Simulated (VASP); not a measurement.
The system is ScAlN2.

```xyz
4
Lattice="1.5185 0.8767 4.9154 -1.5185 0.8767 4.9154 0.0000 -1.7534 4.9154" Properties=species:S:1:pos:R:3 pbc="T T T"
Sc    1.5185    0.8767    4.9154
Al    0.0000    0.0000    7.3731
N     0.0000    0.0000    3.5879
N     0.0000    0.0000   11.1583
```

Base run:

```yaml
Program: VASP 6.6.1
Functional: LDA
Potentials_or_basis: VASP PAW LDA potentials, release 64 (Sc_sv, Al, N)
Cutoff: 600 eV
k_mesh: 6 × 6 × 6
Occupations: gaussian, width 0.01 eV
Spin: no spin polarisation
```

Its results: band gap on the k mesh 0.61 eV (least direct gap 2.46 eV); pressure -6.9 GPa; largest force 0.101 eV/Å.

Question: The run is repeated on the same cell with these changes: functional from LDA to PBE; potentials or basis from VASP PAW LDA potentials, release 64 (Sc_sv, Al, N) to VASP PAW PBE potentials, release 64 (Sc_sv, Al, N). What comes out?

Answer: Band gap on the k mesh 0.73 eV (least direct gap 2.58 eV); pressure 4.2 GPa; largest force 0.026 eV/Å.

Caveats: semilocal functionals underestimate gaps, and a narrow one can read as zero; the cell stands under tension (at least some runs); the cell stands under pressure (at least some runs).

A k mesh can miss the band edges.

Wall time of the runs with 4 atoms in the input: LDA single point, 52 s; PBE single point, 58 s. They ran on one MPI rank of Intel Xeon 8481C. Launch command: `mpirun -np 1 vasp_std > vasp.out`. This isn't a like-for-like benchmark. The hosts were shared, so the times are rough.
